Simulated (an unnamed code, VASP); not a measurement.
HgTe in VASP and in the unnamed code

INCAR

```
SYSTEM = HgTe
ALGO = Normal
EDIFF = 1E-7
ENCUT = 520
GGA = PE
ISIF = 2
ISMEAR = 0
LASPH = .TRUE.
LCHARG = .FALSE.
LREAL = .FALSE.
LWAVE = .FALSE.
NBANDS = 36
NELM = 60
PREC = Accurate
SIGMA = 0.15
```

File KPOINTS:

```
k-points
0
G
  16 16 6
  0 0 0
```

The input POSCAR:

```
HgTe
1.0
    3.0715781730     -3.0715781730      0.0000000000
    3.0715781730      0.0000000000     -3.0715781730
    6.4318314805      6.4318314805      6.4318314805
Hg Te
3 3
Direct
    0.3333333333      0.3333333333      0.5571360962
    0.6666666667      0.6666666667      0.2387635163
    1.0000000000      0.0000000000      0.8755086761
    0.6666666667      0.6666666667      0.7163223862
    1.0000000000      0.0000000000      0.3979498063
    0.3333333333      0.3333333333      0.0795772263
```

Input for the unnamed code:

```yaml
crystal:
  lattice:
    - [3.071578173, -3.071578173, 0.0]
    - [3.071578173, 0.0, -3.071578173]
    - [6.4318314805, 6.4318314805, 6.4318314805]
  atoms:
    - { symbol: Hg, position: [0.3333333333, 0.3333333333, 0.5571360962] }
    - { symbol: Hg, position: [0.6666666667, 0.6666666667, 0.2387635163] }
    - { symbol: Hg, position: [1.0, 0.0, 0.8755086761] }
    - { symbol: Te, position: [0.6666666667, 0.6666666667, 0.7163223862] }
    - { symbol: Te, position: [1.0, 0.0, 0.3979498063] }
    - { symbol: Te, position: [0.3333333333, 0.3333333333, 0.0795772263] }
basis:
  ecutwfc: 420
kpoints:
  mp_grid: { grid: [16, 16, 6] }
hamiltonian:
  xc: pbe
scf:
  occupations: { method: gaussian, width: 0.15 }
output:
  forces: true
  stress: true
  eigenvalues: true
```

Alike in both runs: task single point; functional PBE; k mesh 16 × 16 × 6; occupations gaussian, width 0.15 eV; no spin polarisation.

|  | VASP | unnamed code |
| --- | --- | --- |
| version | VASP 6.6.1 | unnamed code |
| potentials or method | VASP PAW PBE potentials, release 64 (Hg, Te), cutoff 520 eV | scalar-relativistic, plane waves, PAW |
| valence electrons in the cell | 54 | 108 |

|  | VASP | unnamed code | unnamed code less VASP |
| --- | --- | --- | --- |
| gap on the k mesh at the Fermi level (eV) | none | none | - |
| pressure (GPa) | -1.2 | -1.3 | -0.08 |
| traceless stress, the component that is largest in VASP (GPa) | -0.37 | -0.38 | -0.003 |
| rms of the force components (eV/Å) | 0.148 | 0.146 | -0.0018 |

Atom by atom the forces differ by 0.002 eV/Å (rms over components). A gap of «none» marks a metal or a gap that the smearing closes. With one functional, cell and mesh, what is left measures potentials, basis and numerics. VASP's potentials hold 54 valence electrons a cell and the unnamed code's 108, so a difference there can come from the potentials and not from the codes.

Neither program's run includes spin-orbit coupling.

Cost of the runs:

|  | VASP | unnamed code |
| --- | --- | --- |
| wall time | not given | 50 s |
| run on | 1 core | 2 threads |
| processor | Intel Xeon 6975P-C (Granite Rapids) | AMD EPYC 7B13 (Zen 3) |
| launch command | `mpirun -np 1 vasp_std > vasp.out` | `dft run input.yaml --threads 2 --pin off --max-ram 5120MiB --backend cpu --events-out ev --progress --plain --runs-dir out` |

Each time is that of a single run on a host shared with other jobs, which can slow it. A run may also have computed things that aren't shown. The unnamed code was a development build. These times show the scale of the cost.
